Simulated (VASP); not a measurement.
# Ba2ReBiO6 in VASP: single point with PBE

Aim: the single point of Ba2ReBiO6 with PBE.

Everything below comes from runs of VASP 6.6.1. Logs are shortened: lines on timing, memory, paths and dates and some standing lists are left out, and cuts for length are marked.

## (1) The cell of the first run

The cell holds a slab with vacuum, 10 atoms: a = 6.108 Å, b = 6.096 Å, c = 15.068 Å, α = 90.00°, β = 90.00°, γ = 117.88°.

## (2) Single point, PBE

File INCAR:

```
ALGO     = Normal         # electronic algorithm
EDIFF    = 1E-6           # SCF threshold, eV
ENCUT    = 520            # plane-wave cutoff, eV
GGA      = PE             # functional
GGA_COMPAT= F            
ISIF     = 2              # what is computed and relaxed
ISMEAR   = 0              # smearing method
LASPH    = T              # aspherical terms in the spheres
LCHARG   = T              # write CHGCAR
LELF     = T              # ELF
LREAL    = F              # projectors in reciprocal space
LVHAR    = T            
LWAVE    = F              # write WAVECAR
NBANDS   = 54             # bands
NELM     = 120            # most SCF steps
NELMDL   = -8           
PREC     = Accurate       # precision mode
SIGMA    = 0.1            # smearing width, eV
```

File KPOINTS:

```
k-points
0
Gamma
  3 3 1
```

File POSCAR:

```
Ba2ReBiO6
1.0
    6.1079500000      0.0000000000      0.0000000000
   -2.8507150000      5.3886190000      0.0000000000
    0.0000000000      0.0000000000     15.0678320000
O Re Bi Ba
6 1 1 2
Direct
    0.4685173176     -0.0082999002      0.2249093300
    0.8107084316      0.2212106664      0.0573781948
    0.7856335496      0.7148050363      0.0521301273
    0.4445342559      0.5806094289      0.2239791365
    0.3144178304      0.2595553703      0.0562452515
    1.0215524811      0.5895890951      0.2396115778
    0.3230524437      0.7407966679      0.2849816085
    0.6457420529      0.3966591440      0.1170216790
    0.3084256791      0.7082207890      0.0424159229
    0.9744983986      0.0615994562      0.2007138120
```

Potentials or basis: VASP PAW PBE potentials, release 64 (O, Re_sv_GW, Bi_d, Ba_sv).

On the command line:

```sh
$ cat potpaw_PBE.64/O/POTCAR potpaw_PBE.64/Re_sv_GW/POTCAR potpaw_PBE.64/Bi_d/POTCAR potpaw_PBE.64/Ba_sv/POTCAR > POTCAR
$ mpirun -np 1 vasp_std > vasp.out
```

OUTCAR:

```text
EDIFF = 1E-6
   ENCUT = 520
   GGA = PE
   ISIF = 2
   ISMEAR = 0
   LASPH = T
   LREAL = F
   NELM = 120
   NELMDL = -8
   PREC = Accurate

 ion  position               nearest neighbor table
   1  0.469  0.992  0.225-   7 1.64   8 2.72  10 2.94   9 3.15  10 3.26
   2  0.811  0.221  0.057-   8 1.99  10 2.74   9 3.11   9 3.20
   3  0.786  0.715  0.052-   8 1.97   9 2.90  10 2.92   9 3.22
   4  0.445  0.581  0.224-   7 1.74   8 2.58   9 3.06  10 3.14  10 3.21
   5  0.314  0.260  0.056-   8 2.01   9 2.76  10 2.86   9 3.35
   6  0.022  0.590  0.240-   7 1.77   8 2.75  10 3.08  10 3.15   9 3.35
   7  0.323  0.741  0.285-   1 1.64   4 1.74   6 1.77   9 3.66  10 3.72  10 3.74  10 3.88
   8  0.646  0.397  0.117-   3 1.97   2 1.99   5 2.01   4 2.58   1 2.72   6 2.75   9 3.57  10 3.69
                             9 3.75  10 3.80  10 3.84   9 3.88
   9  0.308  0.708  0.042-   5 2.76   3 2.90   4 3.06   2 3.11   1 3.15   2 3.20   3 3.22   5 3.35
                             6 3.35   8 3.57   7 3.66   8 3.75   8 3.88  10 4.23  10 4.31  10 4.32
  10  0.974  0.062  0.201-   2 2.74   5 2.86   3 2.92   1 2.94   6 3.08   4 3.14   6 3.15   4 3.21
                             1 3.26   8 3.69   7 3.72   7 3.74   8 3.80   8 3.84   7 3.88   9 4.23

  Warning from LATTYP: Monoclinic adjustment (A1->A3, A2->A1, A3->A2)!
  LATTYP: Found a simple monoclinic cell.
 ALAT       =     6.0962111790
 B/A-ratio  =     2.4716715937
 C/A-ratio  =     1.0019255929
 COS(beta)  =    -0.4676207756

  Lattice vectors:

 A1 = (  -2.8507150000,   5.3886190000,   0.0000000000)
 A2 = (   0.0000000000,   0.0000000000,  15.0678320000)
 A3 = (   6.1079500000,   0.0000000000,   0.0000000000)

Analysis of symmetry for initial positions (statically):
=====================================================================
 Subroutine PRICEL returns:
 Original cell was already a primitive cell.

 Routine SETGRP: Setting up the symmetry group for a
 simple monoclinic supercell.

 Subroutine GETGRP returns: Found  1 space group operations
 (whereof  1 operations were pure point group operations)
 out of a pool of  4 trial point group operations.

The static configuration has the point symmetry C_1 .

Analysis of symmetry for dynamics (positions and initial velocities):
=====================================================================
 Subroutine PRICEL returns:
 Original cell was already a primitive cell.

 Routine SETGRP: Setting up the symmetry group for a
 simple monoclinic supercell.

 Subroutine GETGRP returns: Found  1 space group operations
 (whereof  1 operations were pure point group operations)
 out of a pool of  4 trial point group operations.

The dynamic configuration has the point symmetry C_1 .

 Subroutine INISYM returns: Found  1 space group operations
 (whereof  1 operations are pure point group operations),
 and found     1 'primitive' translations

----------------------------------------------------------------------------------------

                                     Primitive cell

  volume of cell :     495.9338

  direct lattice vectors                    reciprocal lattice vectors
     6.107950000  0.000000000  0.000000000     0.163721052  0.086612555  0.000000000
    -2.850715000  5.388619000  0.000000000     0.000000000  0.185576304  0.000000000
     0.000000000  0.000000000 15.067832000     0.000000000  0.000000000  0.066366548

  length of vectors
     6.107950000  6.096211179 15.067832000     0.185219647  0.185576304  0.066366548

  position of ions in fractional coordinates (direct lattice)
     0.468517318  0.991700100  0.224909330
     0.810708432  0.221210666  0.057378195
     0.785633550  0.714805036  0.052130127
     0.444534256  0.580609429  0.223979136
     0.314417830  0.259555370  0.056245252
     0.021552481  0.589589095  0.239611578
     0.323052444  0.740796668  0.284981608
     0.645742053  0.396659144  0.117021679
     0.308425679  0.708220789  0.042415923
     0.974498399  0.061599456  0.200713812

  ion indices of the primitive-cell ions
   primitive index   ion index
                 1           1
                 2           2
                 3           3
                 4           4
                 5           5
                 6           6
                 7           7
                 8           8
                 9           9
                10          10

----------------------------------------------------------------------------------------

 KPOINTS: k-points

Automatic generation of k-mesh.
 Grid dimensions read from file:
 generate k-points for:    3    3    1

 Generating k-lattice:

  Cartesian coordinates                     Fractional coordinates (reciprocal lattice)
     0.054573684  0.028870852  0.000000000     0.333333333  0.000000000  0.000000000
     0.000000000  0.061858768  0.000000000     0.000000000  0.333333333  0.000000000
     0.000000000  0.000000000  0.066366548     0.000000000  0.000000000  1.000000000

  Length of vectors
     0.061739882  0.061858768  0.066366548

  Shift w.r.t. Gamma in fractional coordinates (k-lattice)
     0.000000000  0.000000000  0.000000000

 Subroutine IBZKPT returns following result:
 ===========================================

 Found      5 irreducible k-points:

 Following reciprocal coordinates:
            Coordinates               Weight
  0.000000  0.000000  0.000000      1.000000
  0.333333  0.000000  0.000000      2.000000
  0.000000  0.333333  0.000000      2.000000
  0.333333  0.333333  0.000000      2.000000
 -0.333333  0.333333  0.000000      2.000000
   k-points           NKPTS =      5   k-points in BZ     NKDIM =      5   number of bands    NBANDS=     54
   number of dos      NEDOS =    301   number of ions     NIONS =     10
   total plane-waves  NPLWV = 258048
   dimension x,y,z NGX =    48 NGY =   48 NGZ =  112
   dimension x,y,z NGXF=    96 NGYF=   96 NGZF=  224
   ions per type =               6   1   1   2
   NGX,Y,Z   is equivalent  to a cutoff of  13.06, 13.09, 12.36 a.u.
   NGXF,Y,Z  is equivalent  to a cutoff of  26.13, 26.18, 24.71 a.u.
 SYSTEM =  unknown system
   PREC   = accura    normal or accurate (medium, high low for compatibility)
   ISTART =      0    job   : 0-new  1-cont  2-samecut
   ICHARG =      2    charge: 1-file 2-atom 10-const
   ISPIN  =      1    spin polarized calculation?
   LNONCOLLINEAR =      F non collinear calculations
   LSORBIT =      F    spin-orbit coupling
   LASPH  =      T    aspherical Exc in radial PAW
   ENCUT  =  520.0 eV  38.22 Ry    6.18 a.u.  11.36 11.33 28.02*2*pi/ulx,y,z
   NELM   =    120;   NELMIN=  2; NELMDL= -8     # of ELM steps
   EDIFF  = 0.1E-05   stopping-criterion for ELM
   LREAL  =      F    real-space projection
   EDIFFG = 0.1E-04   stopping-criterion for IOM
   NSW    =      0    number of steps for IOM
   IBRION =     -1    ionic relax: 0-MD 1-quasi-New 2-CG
   NFREE  =      0    steps in history (QN), initial steepest desc. (CG)
   ISIF   =      2    stress and relaxation
   ISYM   =      2    0-nonsym 1-usesym 2-fastsym
   POTIM  = 0.5000    time-step for ionic-motion
   TEBEG  =    0.0;   TEEND  =   0.0 temperature during run
   PSTRESS=    0.0 pullay stress
   NELECT =      86.0000    total number of electrons
   NUPDOWN=      -1.0000    fix difference up-down
   EMIN   =  10.00;   EMAX   =-10.00  energy-range for DOS
   EFERMI =   0.00;   METHOD = LEGACY
   ISMEAR =     0;   SIGMA  =   0.10  broadening in eV -4-tet -1-fermi 0-gaus
   EFERMI_NEDOS =   21; number of points for ismear=-14 and -15
   IALGO  =     38    algorithm
   IMIX   =      4    mixing-type and parameters
     AMIX     =   0.40;   BMIX     =  1.00
     AMIX_MAG =   1.60;   BMIX_MAG =  1.00
  volume/ion in A,a.u.               =      49.59       334.67
  Fermi-wavevector in a.u.,A,eV,Ry     =   0.912921  1.725170 11.339426  0.833424
  Thomas-Fermi vector in A             =   2.037372
   LORBIT       =      0    0 simple, 1 ext, 2 COOP (PROOUT), +10 PAW based schemes
   GGA     = PE    functional components
   LHFCALC =     F    Hartree Fock is set to
   AEXX    =    0.0000 exact exchange contribution
   IVDW    =     0    specifies the selected vdW correction
   LEPSILON=     F    determine dielectric tensor
   LRPA    =     F    only Hartree local field effects (RPA)
 non-spin polarized calculation
 Gauss-broadening in eV      SIGMA  =   0.10
  energy-cutoff  :      520.00
  volume of cell :      495.93
 maximum number of plane-waves:     13377
 NGX is ok and might be reduce to    48
   NGX = 23   NGY = 23   NGZ = 57

 number of electron      86.0000008 magnetization

 Free energy of the ion-electron system (eV)
  ---------------------------------------------------
  ext. energy  EPLUGINS =         0.00000000
  ---------------------------------------------------
  free energy    TOTEN  =       -63.65124362 eV

  energy without entropy =      -63.64654477  energy(sigma->0) =      -63.64889419

 E-fermi :  -1.0463     XC(G=0):  -4.5080

 val. band max:       -1.1988196254   @ k =   0.3333   0.0000   0.0000
 cond. band min:      -0.8869892897   @ k =   0.0000   0.0000   0.0000
 fundamental gap:      0.3118303358
 Fermi energy:        -1.0463365828

 k-point     1 :       0.0000    0.0000    0.0000
  band No.  band energies     occupation
      1     -83.6236      2.00000
      2     -46.3147      2.00000
      3     -45.9091      2.00000
      4     -45.0208      2.00000
      5     -29.1455      2.00000
      6     -28.7582      2.00000
[... 46 lines left out ...]
     53       2.7915      0.00000
     54       2.9600      0.00000

 k-point     2 :       0.3333    0.0000    0.0000
  band No.  band energies     occupation
      1     -83.6235      2.00000
      2     -46.3146      2.00000
      3     -45.9090      2.00000
      4     -45.0208      2.00000
      5     -29.1428      2.00000
      6     -28.7580      2.00000
[... 46 lines left out ...]
     53       3.1659      0.00000
     54       3.3171      0.00000

 k-point     3 :       0.0000    0.3333    0.0000
  band No.  band energies     occupation
      1     -83.6235      2.00000
      2     -46.3146      2.00000
      3     -45.9091      2.00000
      4     -45.0208      2.00000
      5     -29.1430      2.00000
      6     -28.7581      2.00000
[... 46 lines left out ...]
     53       3.1606      0.00000
     54       3.2625      0.00000

 k-point     4 :       0.3333    0.3333    0.0000
  band No.  band energies     occupation
      1     -83.6235      2.00000
      2     -46.3146      2.00000
      3     -45.9090      2.00000
      4     -45.0208      2.00000
      5     -29.1415      2.00000
      6     -28.7577      2.00000
[... 46 lines left out ...]
     53       3.0644      0.00000
     54       3.2060      0.00000

 k-point     5 :      -0.3333    0.3333    0.0000
  band No.  band energies     occupation
      1     -83.6235      2.00000
      2     -46.3147      2.00000
      3     -45.9090      2.00000
      4     -45.0207      2.00000
      5     -29.1427      2.00000
      6     -28.7576      2.00000
[... 46 lines left out ...]
     53       3.1383      0.00000
     54       3.2725      0.00000

------------------------ aborting loop because EDIFF is reached ----------------------------------------

  FORCE on cell =-STRESS in cart. coord.  units (eV):
  Direction    XX          YY          ZZ          XY          YZ          ZX
  --------------------------------------------------------------------------------------
  -------------------------------------------------------------------------------------
  Total       11.7630556     17.3579831      0.7618490     -1.4482208     -4.9921963     -1.9775248
  in kB       38.0020489     56.0771745      2.4612502     -4.6786616    -16.1279257     -6.3886457
  external PRESSURE =      32.1801579 kB  Pullay stress =       0.0000000 kB

 VOLUME and BASIS-vectors are now :
 -----------------------------------------------------------------------------
  energy-cutoff  :      520.00
  volume of cell :      495.93
      direct lattice vectors                 reciprocal lattice vectors
     6.107950000  0.000000000  0.000000000     0.163721052  0.086612555  0.000000000
    -2.850715000  5.388619000  0.000000000     0.000000000  0.185576304  0.000000000
     0.000000000  0.000000000 15.067832000     0.000000000  0.000000000  0.066366548

 POSITION                                       TOTAL-FORCE (eV/Angst)
 -----------------------------------------------------------------------------------
      0.03463      5.34389      3.38890         0.313079      6.972858     -1.621306
      4.32116      1.19202      0.86456         1.441209     -0.895779     -0.102274
      2.76091      3.85181      0.78549         0.137653      2.169509     -0.178677
      1.06004      3.12868      3.37488         1.765877     -1.558058      1.295110
      1.18053      1.39864      0.84749        -1.399418     -0.784185      0.175736
     -1.54911      3.17707      3.61043        -1.539587     -0.186436      1.835228
     -0.13861      3.99187      4.29405        -0.808752     -5.261420      0.092872
      2.81340      2.13744      1.76326        -0.077176     -0.472462      1.534339
     -0.13509      3.81633      0.63912         0.212021     -0.175648     -0.745955
      5.77658      0.33194      3.02432        -0.044906      0.191621     -2.285074
 -----------------------------------------------------------------------------------
    total drift:                                0.000213     -0.000739     -0.000336

  FREE ENERGIE OF THE ION-ELECTRON SYSTEM (eV)
  ---------------------------------------------------
  free  energy   TOTEN  =       -63.6512436186 eV

  energy  without entropy=      -63.6465447681  energy(sigma->0) =      -63.64889419
```

It took 9.3 min on 1 thread of Intel Xeon Platinum 8259CL at 2.50GHz (Skylake/Cascade Lake), shared host; peak memory 0.62 GiB.

Results:

- Free energy: -63.6512 eV
- Largest force: 7.166 eV/Å
- Band gap on the k mesh: 0.31 eV (least direct gap 0.33 eV)

Forces in eV/Å, atoms in the order of the input:
```
O    0.313  6.973 -1.621
O    1.441 -0.896 -0.102
O    0.138  2.170 -0.179
O    1.766 -1.558  1.295
O   -1.399 -0.784  0.176
O   -1.540 -0.186  1.835
Re  -0.809 -5.261  0.093
Bi  -0.077 -0.472  1.534
Ba   0.212 -0.176 -0.746
Ba  -0.045  0.192 -2.285
```

Caveat: there is no dipole correction, which matters where the two faces differ; spin-orbit coupling is left out, which moves the levels of the heavy elements.
